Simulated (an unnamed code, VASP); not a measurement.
**One calculation of Mn, two programs**

Contents of INCAR:

```
SYSTEM = Mn
ALGO = Normal ; EDIFF = 1E-7
EDIFFG = -0.01 ; ENCUT = 600
GGA = PS ; IBRION = 2
ISIF = 3 ; ISMEAR = 0
LASPH = .True. ; LCHARG = .False.
LREAL = .False. ; LWAVE = .False.
NELM = 60 ; NSW = 100
PREC = Accurate ; SIGMA = 0.1
```

The input KPOINTS:

```
k-points
0
Gamma
  28 28 28
  0 0 0
```

The input POSCAR:

```
Mn
1.0
    0.0000000000      1.7300135197      1.7300135197
    1.7300135197      0.0000000000      1.7300135197
    1.7300135197      1.7300135197      0.0000000000
Mn
1
Direct
    0.0000000000      0.0000000000      0.0000000000
```

Input for the unnamed code:

```yaml
crystal:
  lattice:
    - [0.0, 1.7300135197, 1.7300135197]
    - [1.7300135197, 0.0, 1.7300135197]
    - [1.7300135197, 1.7300135197, 0.0]
  atoms:
    - { symbol: Mn, position: [0.0, 0.0, 0.0] }
basis:
  ecutwfc: 420
kpoints:
  mp_grid: { grid: [28, 28, 28] }
hamiltonian:
  xc: pbesol
scf:
  occupations: { method: gaussian, width: 0.1 }
output:
  forces: true
  stress: true
  eigenvalues: true
relax:
  adjacent_minimum: "off"
  f_tol: 0.01
  max_steps: 80
  cell: { stress_tol: 0.05 }
```

Alike in both runs: task relaxation of cell and atoms; functional PBEsol; k mesh 28 × 28 × 28; occupations gaussian, width 0.1 eV; no spin polarisation.

|  | VASP | unnamed code |
| --- | --- | --- |
| version | VASP 6.6.1 | unnamed code |
| potentials or method | VASP PAW PBE potentials, release 64 (Mn_pv) | scalar-relativistic, plane waves, PAW |
| plane-wave cutoff (eV) | 600 | 420 |
| valence electrons in the cell | 13 | 15 |

The unnamed code gave:

```
gap on the k mesh at the Fermi level, each at its own relaxed structure (eV)  : none
relaxed volume (Å³/atom)                                                      : 10.36
relaxed length of the cell vector where the two differ most in proportion (Å) : 2.447
```

**Question.** What did VASP give for the same quantities?

**Answer.** gap on the k mesh at the Fermi level, each at its own relaxed structure (eV): none; relaxed volume (Å³/atom): 10.35; relaxed length of the cell vector where the two differ most in proportion (Å): 2.446.

VASP's potentials were made for PBE, not for PBEsol. A gap of «none» marks a metal or a gap that the smearing closes. VASP's potentials hold 13 valence electrons a cell and the unnamed code's 15, so a difference there can come from the potentials and not from the codes.
